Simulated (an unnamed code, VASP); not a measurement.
One calculation of Zr, two programs

```xyz
2
Lattice="3.1440 0.0000 0.0000 -1.5720 2.7228 0.0000 0.0000 0.0000 5.0895" Properties=species:S:1:pos:R:3 pbc="T T T"
Zr    0.0000    1.8152    1.2724
Zr    1.5720    0.9076    3.8171
```

Alike in both runs: task single point; functional LDA; k mesh 12 × 12 × 6; occupations fermi-dirac, width 0.01 eV; no spin polarisation.

```csv
,VASP,unnamed code
version,VASP 6.6.1,unnamed code
potentials or method,"VASP PAW LDA potentials, release 64 (Zr_sv), cutoff 520 eV","plane waves (420 eV) with PAW, scalar-relativistic"
valence electrons in the cell,24,24
```

|  | VASP | unnamed code | unnamed code less VASP |
| --- | --- | --- | --- |
| pressure (GPa) | 0.1 | 0.0 | -0.13 |
| traceless stress, the component that is largest in VASP (GPa) | -0.50 | -0.53 | -0.030 |

LDA's correlation is that of Perdew and Zunger in VASP and of Perdew and Wang (1992) in the unnamed code.

Cost of the runs:

|  | VASP | unnamed code |
| --- | --- | --- |
| wall time | not given | 1.2 s |
| run on | 1 core | 2 threads |
| processor | AMD EPYC 7R13 (Zen 3) | Arm Neoverse V2 |
| launch command | `mpirun -np 1 vasp_std > vasp.out` | `dft run input.yaml --threads 2 --pin off --max-ram 5120MiB --backend cpu --events-out ev --progress --plain --runs-dir out` |

Each time is that of a single run on a shared host, so it is rough. A time includes anything else that the run computed. The unnamed code was a development build. These times show the scale of the cost.
